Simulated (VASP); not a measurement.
# Mg (Im-3m) in VASP: further runs

The runs below take Mg through relaxation of cell and atoms, with PBEsol+D3(BJ).

Program: VASP 6.6.1. These are calculated values, not measurements. Logs are shortened: lines on timing, memory, paths and dates and some standing lists are left out, and cuts for length are marked.

## 1. The cell of the first run

The structure is cubic, space group Im-3m (No. 229). The conventional cell has a = 2.869 Å, b = 2.869 Å, c = 2.869 Å, α = 90.00°, β = 90.00°, γ = 90.00°. Mg (site symmetry m-3m) has 14 Mg at 2.48 to 2.87 Å within 3.3 Å.

This isn't the form of Mg at room conditions, which is hcp.

## 2. Relaxation of cell and atoms, PBEsol+D3(BJ), target pressure 100 GPa, at which the enthalpy is minimised

Input file INCAR:

```
PREC     = Accurate       # precision mode
ENCUT    = 600            # plane-wave cutoff, eV
EDIFF    = 1E-7           # SCF threshold, eV
ISMEAR   = 0              # smearing method
SIGMA    = 0.1            # smearing width, eV
LREAL    = F              # projectors in reciprocal space
LASPH    = T              # aspherical terms in the spheres
NELM     = 120            # most SCF steps
ALGO     = Normal         # electronic algorithm
ISIF     = 3              # what is computed and relaxed
LWAVE    = F              # write WAVECAR
LCHARG   = F              # write CHGCAR
GGA      = PS             # functional
IVDW     = 12             # dispersion correction
IBRION   = 2              # ionic algorithm
NSW      = 70             # ionic steps
EDIFFG   = -0.004         # ionic threshold
PSTRESS  = 1000.0       
GGA_COMPAT= F            
NELMIN   = 4
```

Input file KPOINTS:

```
Automatic mesh
0
Gamma
  20 20 20
```

Input file POSCAR:

```
Mg
1.0
   -1.4343989706      1.4343989706      1.4343989706
    1.4343989706     -1.4343989706      1.4343989706
    1.4343989706      1.4343989706     -1.4343989706
Mg
1
Direct
    0.0000000000      0.0000000000      0.0000000000
```

Potentials or basis: VASP PAW PBE potentials, release 64 (Mg).

Run with:

```bash
cat potpaw_PBE.64/Mg/POTCAR > POTCAR
mpirun -np 1 vasp_std > vasp.out
```

OUTCAR:

```text
PREC = Accurate
   ENCUT = 600
   EDIFF = 1E-7
   ISMEAR = 0
   LREAL = F
   LASPH = T
   NELM = 120
   ISIF = 3
   GGA = PS
   IVDW = 12
   IBRION = 2
   NSW = 70
   EDIFFG = -0.004
   PSTRESS = 1000.0
   NELMIN = 4
 IVDW          = 12

 ion  position               nearest neighbor table
   1  0.000  0.000  0.000-

  LATTYP: Found a body centered cubic cell.
 ALAT       =     2.8687979412

  Lattice vectors:

 A1 = (  -1.4343989706,   1.4343989706,   1.4343989706)
 A2 = (   1.4343989706,  -1.4343989706,   1.4343989706)
 A3 = (   1.4343989706,   1.4343989706,  -1.4343989706)

Analysis of symmetry for initial positions (statically):
=====================================================================
 Subroutine PRICEL returns:
 Original cell was already a primitive cell.

 Routine SETGRP: Setting up the symmetry group for a
 body centered cubic supercell.

 Subroutine GETGRP returns: Found 48 space group operations
 (whereof 48 operations were pure point group operations)
 out of a pool of 48 trial point group operations.

The static configuration has the point symmetry O_h .

Analysis of symmetry for dynamics (positions and initial velocities):
=====================================================================
 Subroutine PRICEL returns:
 Original cell was already a primitive cell.

 Routine SETGRP: Setting up the symmetry group for a
 body centered cubic supercell.

 Subroutine GETGRP returns: Found 48 space group operations
 (whereof 48 operations were pure point group operations)
 out of a pool of 48 trial point group operations.

The dynamic configuration has the point symmetry O_h .

 Subroutine INISYM returns: Found 48 space group operations
 (whereof 48 operations are pure point group operations),
 and found     1 'primitive' translations

----------------------------------------------------------------------------------------

                                     Primitive cell

  volume of cell :      11.8051

  direct lattice vectors                    reciprocal lattice vectors
    -1.434398971  1.434398971  1.434398971     0.000000000  0.348578053  0.348578053
     1.434398971 -1.434398971  1.434398971     0.348578053  0.000000000  0.348578053
     1.434398971  1.434398971 -1.434398971     0.348578053  0.348578053  0.000000000

  length of vectors
     2.484451895  2.484451895  2.484451895     0.492963810  0.492963810  0.492963810

  position of ions in fractional coordinates (direct lattice)
     0.000000000  0.000000000  0.000000000

  ion indices of the primitive-cell ions
   primitive index   ion index
                 1           1

----------------------------------------------------------------------------------------

 KPOINTS: Automatic mesh

Automatic generation of k-mesh.
 Grid dimensions read from file:
 generate k-points for:   20   20   20

 Generating k-lattice:

  Cartesian coordinates                     Fractional coordinates (reciprocal lattice)
     0.000000000  0.017428903  0.017428903     0.050000000  0.000000000  0.000000000
     0.017428903  0.000000000  0.017428903     0.000000000  0.050000000  0.000000000
     0.017428903  0.017428903  0.000000000     0.000000000  0.000000000  0.050000000

  Length of vectors
     0.024648190  0.024648190  0.024648190

  Shift w.r.t. Gamma in fractional coordinates (k-lattice)
     0.000000000  0.000000000  0.000000000

 Subroutine IBZKPT returns following result:
 ===========================================

 Found    256 irreducible k-points:

 Following reciprocal coordinates:
            Coordinates               Weight
  0.000000  0.000000  0.000000      1.000000
  0.050000  0.000000  0.000000     12.000000
  0.100000  0.000000  0.000000     12.000000
  0.150000  0.000000  0.000000     12.000000
  0.200000  0.000000  0.000000     12.000000
  0.250000  0.000000  0.000000     12.000000
[... 16 lines left out ...]
  0.200000  0.100000  0.000000     48.000000
  0.250000  0.100000  0.000000     48.000000
 [... further k-points ...]
[... 43 lines left out ...]
 -----------------------------------------------------------------------------
  energy-cutoff  :      600.00
  volume of cell :       11.81
      direct lattice vectors                 reciprocal lattice vectors
    -1.434398971  1.434398971  1.434398971     0.000000000  0.348578053  0.348578053
     1.434398971 -1.434398971  1.434398971     0.348578053  0.000000000  0.348578053
     1.434398971  1.434398971 -1.434398971     0.348578053  0.348578053  0.000000000
[... 212 lines left out ...]
  FREE ENERGIE OF THE ION-ELECTRON SYSTEM (eV)
  ---------------------------------------------------
  free  energy   TOTEN  =        -0.1244918823 eV

  energy  without entropy=       -0.1235080687  energy(sigma->0) =       -0.12399998

  enthalpy is  TOTEN    =         6.7325752438 eV   P V=        6.8570671261

--------------------------------------- Ionic step        7  -------------------------------------------

 number of electron       2.0000000 magnetization

 Free energy of the ion-electron system (eV)
  ---------------------------------------------------
  ext. energy  EPLUGINS =         0.00000000
  ---------------------------------------------------
  free energy    TOTEN  =         0.44540678 eV

  energy without entropy =        0.44639210  energy(sigma->0) =        0.44589944

 E-fermi :   7.9775     XC(G=0): -11.2340

 val. band max:        7.9237012881   @ k =  -0.4500   0.5000   0.1000
 cond. band min:       7.9882242925   @ k =  -0.3500  -0.3500   0.0500
 fundamental gap:      0.0645230044
 Fermi energy:         7.9775411445

 k-point     1 :       0.0000    0.0000    0.0000
  band No.  band energies     occupation
      1      -2.7825      2.00000
      2      26.7909      0.00000
      3      26.7909      0.00000
      4      26.7909      0.00000
      5      29.8293      0.00000

 k-point     2 :       0.0500    0.0000    0.0000
  band No.  band energies     occupation
      1      -2.6848      2.00000
      2      25.9147      0.00000
      3      26.2326      0.00000
      4      26.7294      0.00000
      5      28.8275      0.00000

 k-point     3 :       0.1000    0.0000    0.0000
  band No.  band energies     occupation
      1      -2.3929      2.00000
      2      23.6531      0.00000
      3      25.0858      0.00000
      4      26.5618      0.00000
      5      28.1449      0.00000
[... 153 lines left out ...]
 k-point    23 :       0.2000    0.1000    0.0000
  band No.  band energies     occupation
      1      -0.1242      2.00000
      2      16.2567      0.00000
      3      19.6491      0.00000
      4      25.2009      0.00000
      5      26.6382      0.00000

 k-point    24 :       0.2500    0.1000    0.0000
  band No.  band energies     occupation
      1       0.8779      2.00000
      2      14.0882      0.00000
      3      18.8702      0.00000
      4      24.8034      0.00000
      5      26.2412      0.00000

 [... further k-points ...]

------------------------ aborting loop because EDIFF is reached ----------------------------------------

 Edisp (eV)   -0.55662

 E8    (eV) :    -0.3698

  FORCE on cell =-STRESS in cart. coord.  units (eV):
  Direction    XX          YY          ZZ          XY          YZ          ZX
  --------------------------------------------------------------------------------------
  -------------------------------------------------------------------------------------
  Total       6.84456     6.84456     6.84456     0.00000    -0.00000    -0.00000
  in kB    1000.11837  1000.11837  1000.11837     0.00000    -0.00000    -0.00000
  external pressure =        0.12 kB  Pullay stress =     1000.00 kB

 VOLUME and BASIS-vectors are now :
 -----------------------------------------------------------------------------
  energy-cutoff  :      600.00
  volume of cell :       10.96
      direct lattice vectors                 reciprocal lattice vectors
    -1.399527691  1.399527691  1.399527691     0.000000000  0.357263385  0.357263385
     1.399527691 -1.399527691  1.399527691     0.357263385  0.000000000  0.357263385
     1.399527691  1.399527691 -1.399527691     0.357263385  0.357263385  0.000000000

 POSITION                                       TOTAL-FORCE (eV/Angst)
 -----------------------------------------------------------------------------------
      0.00000      0.00000      0.00000         0.000000     -0.000000      0.000000
 -----------------------------------------------------------------------------------
    total drift:                                0.000000      0.000000      0.000000

  FREE ENERGIE OF THE ION-ELECTRON SYSTEM (eV)
  ---------------------------------------------------
  free  energy   TOTEN  =        -0.1112151446 eV

  energy  without entropy=       -0.1102298252  energy(sigma->0) =       -0.11072248

  enthalpy is  TOTEN    =         6.7325310656 eV   P V=        6.8437462102

 reached required accuracy - stopping structural energy minimisation
```

Wall time 57 s (1 thread of Intel Xeon 8481C, shared host); peak memory 0.16 GiB.

Results:

```
Free energy                                                : -0.1112 eV
Relaxed volume                                             : 10.96 Å³/atom
Relaxed cell                                               : a = 2.424 Å, b = 2.424 Å, c = 2.424 Å, α = 109.47°, β = 109.47°, γ = 109.47°
Space group after relaxing (to 0.1 Å)                      : Im-3m (No. 229)
Energy change on relaxing (the run minimises the enthalpy) : +461.4 meV/atom
Ionic steps                                                : 7
Pressure after relaxing                                    : 100.0 GPa
Band gap on the k mesh                                     : zero (bands 1 and 2 overlap by 4.71 eV)
Dispersion energy per atom                                 : -0.557 eV
```

Step by step:
| step | energy change (eV) | largest force (eV/Å) | pressure (GPa) | volume (Å³) |
| --- | --- | --- | --- | --- |
| 1 | 0.0000 | 0.0000 | 77.05 | 11.81 |
| 2 | 2.0054 | 0.0000 | 180.90 | 9.14 |
| 3 | 0.4279 | 0.0000 | 98.33 | 11.02 |
| 4 | 0.4578 | 0.0000 | 99.83 | 10.97 |
| 5 | 0.4679 | 0.0000 | 100.34 | 10.95 |
| 6 | 0.4481 | 0.0000 | 99.34 | 10.99 |
| 7 | 0.4614 | 0.0000 | 100.01 | 10.96 |

Final structure:
```
Mg
1.0
    -1.39953    1.39953    1.39953
     1.39953   -1.39953    1.39953
     1.39953    1.39953   -1.39953
Mg
1
Cartesian
  0.0000 0.0000 0.0000
```

Levels at points of the mesh, in eV from the Fermi level:
| k point | band 1 | band 2 | band 3 | band 4 |
| --- | --- | --- | --- | --- |
| (0.00, 0.00, 0.00) | -10.76 | 18.81 | 18.81 | 18.81 |
| (0.50, 0.00, 0.00) | -2.51 | -0.99 | 11.47 | 16.11 |
| (0.50, 0.50, 0.50) | 3.72 | 3.72 | 7.08 | 7.08 |

Caveat: the cell is relaxed towards a set pressure, so the run minimises the enthalpy, not the energy; the PAW data sets were made with another functional, which shifts forces and pressure a little.

## 3. Relaxation of cell and atoms, PBEsol+D3(BJ), target pressure 1e-06 GPa, at which the enthalpy is minimised

This run uses another cell than the first one, of 17.43 Å³/atom.

Input file INCAR:

```
SYSTEM = Mg
  ALGO = Normal
  EDIFF = 1E-7
  EDIFFG = -0.004
  ENCUT = 600
  GGA = PS
  GGA_COMPAT = .FALSE.
  IBRION = 2
  ISIF = 3
  ISMEAR = 0
  IVDW = 12
  LASPH = .TRUE.
  LCHARG = .FALSE.
  LREAL = .FALSE.
  LWAVE = .FALSE.
  NELM = 120
  NELMIN = 4
  NSW = 70
  PREC = Accurate
  PSTRESS = 9.999999999999999e-06
  SIGMA = 0.1
```

Input file KPOINTS:

```
k-points
0
G
  20 20 20
  0 0 0
```

Input file POSCAR:

```
Mg
1.0
   -1.6332568208      1.6332568208      1.6332568208
    1.6332568208     -1.6332568208      1.6332568208
    1.6332568208      1.6332568208     -1.6332568208
Mg
1
Direct
    0.0000000000      0.0000000000      0.0000000000
```

Potentials or basis: VASP PAW PBE potentials, release 64 (Mg).

Run with:

```bash
cat potpaw_PBE.64/Mg/POTCAR > POTCAR
mpirun -np 1 vasp_std > vasp.out
```

Wall time 80 s (1 thread of Intel Xeon 8481C, shared host); peak memory 0.17 GiB.

Results (log left out):

```yaml
Free_energy: -1.9728 eV
Relaxed_volume: 21.24 Å³/atom
Relaxed_cell: a = 3.022 Å, b = 3.022 Å, c = 3.022 Å, α = 109.47°, β = 109.47°, γ = 109.47°
Space_group_after_relaxing_to_0.1_Å: Im-3m (No. 229)
Energy_change_on_relaxing_the_run_minimises_the_enthalpy: -123.7 meV/atom
Ionic_steps: 18
Pressure_after_relaxing: 0.0 GPa
Band_gap_on_the_k_mesh: zero (bands 1 and 2 overlap by 4.92 eV)
Dispersion_energy_per_atom: -0.283 eV
```

Step by step:
```tsv
step	energy change (eV)	largest force (eV/Å)	pressure (GPa)	volume (Å³)
1	0.0000	0.0000	12.21	17.43
2	-0.1233	0.0000	0.52	21.00
3	-0.1237	0.0000	-0.06	21.28
4	-0.1236	0.0000	0.10	21.20
5	-0.1236	0.0000	0.10	21.20
6	-0.1236	0.0000	0.10	21.20
7	-0.1236	0.0000	0.10	21.20
8	-0.1236	0.0000	0.10	21.20
9	-0.1236	0.0000	0.10	21.20
10	-0.1236	0.0000	0.10	21.20
11	-0.1236	0.0000	0.10	21.20
12	-0.1236	0.0000	0.10	21.20
13	-0.1237	0.0000	0.09	21.20
14	-0.1237	0.0000	0.09	21.21
15	-0.1237	0.0000	0.09	21.21
16	-0.1237	0.0000	0.08	21.21
17	-0.1237	0.0000	0.05	21.22
18	-0.1237	0.0000	0.01	21.24
```

Final structure:
```xyz
1
Lattice="-1.7447 1.7447 1.7447 1.7447 -1.7447 1.7447 1.7447 1.7447 -1.7447" Properties=species:S:1:pos:R:3 pbc="T T T"
Mg    0.0000    0.0000    0.0000
```

Levels at points of the mesh, in eV from the Fermi level:
| k point | band 1 | band 2 | band 3 | band 4 | band 5 |
| --- | --- | --- | --- | --- | --- |
| (0.00, 0.00, 0.00) | -7.33 | 13.47 | 13.47 | 13.47 | 15.58 |
| (0.50, 0.00, 0.00) | -1.65 | -0.95 | 8.85 | 9.89 | 10.67 |
| (0.50, 0.50, 0.50) | 3.97 | 3.97 | 4.04 | 4.04 | 4.04 |

Caveat: the cell is relaxed towards a set pressure, so the run minimises the enthalpy, not the energy; the volume moved by over 15 % at a fixed basis, so the end points are rough; the PAW data sets were made with another functional, which shifts forces and pressure a little.

## 4. Relaxation of cell and atoms, PBEsol+D3(BJ), target pressure 50 GPa, at which the enthalpy is minimised

This run uses another cell than the first one, of 13.14 Å³/atom.

Input file INCAR:

```
  PREC = Accurate
  ENCUT = 600
  EDIFF = 1E-7
  ISMEAR = 0
  SIGMA = 0.1
  LREAL = False
  LASPH = True
  NELM = 120
  ALGO = Normal
  ISIF = 3
  LWAVE = False
  LCHARG = False
  GGA = PS
  IVDW = 12
  IBRION = 2
  NSW = 100
  EDIFFG = -0.002
  PSTRESS = 500.0
  GGA_COMPAT = False
  NELMIN = 4
```

Input file KPOINTS:

```
Automatic mesh
0
Gamma
  20 20 20
```

Input file POSCAR:

```
Mg
1.0
   -1.4864366269      1.4864366269      1.4864366269
    1.4864366269     -1.4864366269      1.4864366269
    1.4864366269      1.4864366269     -1.4864366269
Mg
1
Direct
    0.0000000000      0.0000000000      0.0000000000
```

Run with:

```bash
cat potpaw_PBE.64/Mg/POTCAR > POTCAR
mpirun -np 1 vasp_std > vasp.out
```

It took 23 s on 1 thread of Intel Xeon (Emerald Rapids), shared host; peak memory 0.16 GiB.

The run converged. Its results:

```yaml
Free_energy: -1.1244 eV
Relaxed_volume: 13.22 Å³/atom
Relaxed_cell: a = 2.580 Å, b = 2.580 Å, c = 2.580 Å, α = 109.47°, β = 109.47°, γ = 109.47°
Space_group_after_relaxing_to_0.1_Å: Im-3m (No. 229)
Energy_change_on_relaxing_the_run_minimises_the_enthalpy: -25.7 meV/atom
Ionic_steps: 3
Pressure_after_relaxing: 50.0 GPa
Band_gap_on_the_k_mesh: zero (bands 1 and 2 overlap by 4.84 eV)
Dispersion_energy_per_atom: -0.461 eV
```

Step by step:
```csv
step,energy change (eV),largest force (eV/Å),pressure (GPa),volume (Å³)
1,0.0000,0.0000,51.27,13.14
2,-0.0618,0.0000,48.25,13.34
3,-0.0257,0.0000,50.01,13.22
```

Final structure:
```xyz
1
Lattice="-1.4895 1.4895 1.4895 1.4895 -1.4895 1.4895 1.4895 1.4895 -1.4895" Properties=species:S:1:pos:R:3 pbc="T T T"
Mg    0.0000    0.0000    0.0000
```

Levels at points of the mesh, in eV from the Fermi level:
```tsv
k point	band 1	band 2	band 3	band 4	band 5
(0.00, 0.00, 0.00)	-9.73	17.15	17.15	17.15	19.88
(0.50, 0.00, 0.00)	-2.33	-0.96	10.69	14.37	14.71
(0.50, 0.50, 0.50)	3.89	3.89	5.98	5.98	5.98
```

Caveat: the cell is relaxed towards a set pressure, so the run minimises the enthalpy, not the energy; the PAW data sets were made with another functional, which shifts forces and pressure a little.

## 5. Relaxation of cell and atoms, PBEsol+D3(BJ), target pressure 12 GPa, at which the enthalpy is minimised

This run uses another cell than the first one, of 14.80 Å³/atom.

Input file INCAR:

```
PREC = Accurate ; ENCUT = 600
EDIFF = 1E-7 ; ISMEAR = 0
SIGMA = 0.1 ; LREAL = False
LASPH = True ; NELM = 120
ALGO = Normal ; ISIF = 3
LWAVE = False ; LCHARG = False
GGA = PS ; IVDW = 12
IBRION = 2 ; NSW = 70
EDIFFG = -0.004 ; PSTRESS = 120.0
GGA_COMPAT = False ; NELMIN = 4
```

KPOINTS is that of step 4.

Input file POSCAR:

```
Mg
1.0
   -1.5466435808      1.5466435808      1.5466435808
    1.5466435808     -1.5466435808      1.5466435808
    1.5466435808      1.5466435808     -1.5466435808
Mg
1
Direct
    0.0000000000      0.0000000000      0.0000000000
```

Run with:

```bash
cat potpaw_PBE.64/Mg/POTCAR > POTCAR
mpirun -np 1 vasp_std > vasp.out
```

Wall time 57 s (1 thread of Intel Xeon 8481C, shared host); peak memory 0.18 GiB.

It converged, with:

| Property | Result |
| --- | --- |
| Free energy | -1.8523 eV |
| Relaxed volume | 17.47 Å³/atom |
| Relaxed cell | a = 2.831 Å, b = 2.831 Å, c = 2.831 Å, α = 109.47°, β = 109.47°, γ = 109.47° |
| Space group after relaxing (to 0.1 Å) | Im-3m (No. 229) |
| Energy change on relaxing (the run minimises the enthalpy) | -337.3 meV/atom |
| Ionic steps | 6 |
| Pressure after relaxing | 12.0 GPa |
| Band gap on the k mesh | zero (bands 1 and 2 overlap by 4.92 eV) |
| Dispersion energy per atom | -0.347 eV |

The path:
```csv
step,energy change (eV),largest force (eV/Å),pressure (GPa),volume (Å³)
1,0.0000,0.0000,30.62,14.80
2,-0.4127,0.0000,6.51,18.80
3,-0.3362,0.0000,12.07,17.46
4,-0.3404,0.0000,11.80,17.51
5,-0.3365,0.0000,12.05,17.46
6,-0.3373,0.0000,12.00,17.47
```

Final structure:
```
CELL_PARAMETERS angstrom
-1.63458 1.63458 1.63458
1.63458 -1.63458 1.63458
1.63458 1.63458 -1.63458
ATOMIC_POSITIONS crystal
Mg 0.00000 0.00000 0.00000
```

Levels at points of the mesh, in eV from the Fermi level:
```tsv
k point	band 1	band 2	band 3	band 4
(0.00, 0.00, 0.00)	-8.29	14.87	14.87	14.87
(0.50, 0.00, 0.00)	-1.97	-0.96	9.56	11.62
(0.50, 0.50, 0.50)	3.96	3.96	4.70	4.70
```

Caveat: the cell is relaxed towards a set pressure, so the run minimises the enthalpy, not the energy; the volume moved by over 15 % at a fixed basis, so the end points are rough; the PAW data sets were made with another functional, which shifts forces and pressure a little.

## 6. The runs side by side

```tsv
cell	gap on the mesh (eV)	pressure (GPa)
relaxed to 100 GPa from a = 2.484 Å, angles 109.5°, 1 atom	none	100.0
relaxed to 1e-06 GPa from a = 2.829 Å, angles 109.5°, 1 atom	none	0.0
relaxed to 50 GPa from a = 2.575 Å, angles 109.5°, 1 atom	none	50.0
relaxed to 12 GPa from a = 2.679 Å, angles 109.5°, 1 atom	none	12.0
```

Alike in all rows: task relaxation of cell and atoms; level PBEsol+D3(BJ); potentials or basis VASP PAW PBE potentials, release 64 (Mg); no spin polarisation; k mesh 20 × 20 × 20; cutoff (eV) 600; smearing gaussian 0.1 eV.

Caveats: the cell is relaxed towards a set pressure, so the run minimises the enthalpy, not the energy; the PAW data sets were made with another functional, which shifts forces and pressure a little; the volume moved by over 15 % at a fixed basis, so the end points are rough (at least some runs).

Absolute energies hang on the potentials; compare differences alone.

The gap in the log of VASP goes by the Fermi energy; the results here count the filled bands.